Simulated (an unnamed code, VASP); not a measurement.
# Br in VASP and in the unnamed code

```
Br
1.0
    -1.29501    1.69981    3.58572
     1.29501   -1.69981    3.58572
     1.29501    1.69981   -3.58572
Br
1
Direct
  0.00000 0.00000 0.00000
```

Alike in both runs: functional r2SCAN; k mesh 20 × 20 × 20; occupations gaussian, width 0.1 eV; no spin polarisation.

The unnamed code relaxed the structure, and its values are those at the end. VASP's run is a single point on that final structure, the one shown.

```csv
,VASP,unnamed code
version,VASP 6.6.1,unnamed code
potentials or method,"VASP PAW PBE potentials, release 64 (Br)","scalar-relativistic, plane waves, PAW"
plane-wave cutoff (eV),520,500
valence electrons in the cell,7,7
```

|  | VASP | unnamed code | unnamed code less VASP |
| --- | --- | --- | --- |
| gap on the k mesh at the Fermi level (eV) | none | none | - |
| pressure (GPa) | 0.0 | 0.0 | +0.01 |

VASP's potentials were made for PBE, not for r2SCAN. A gap of «none» marks a metal or a gap that the smearing closes. With one functional, cell and mesh, what is left measures potentials, basis and numerics.
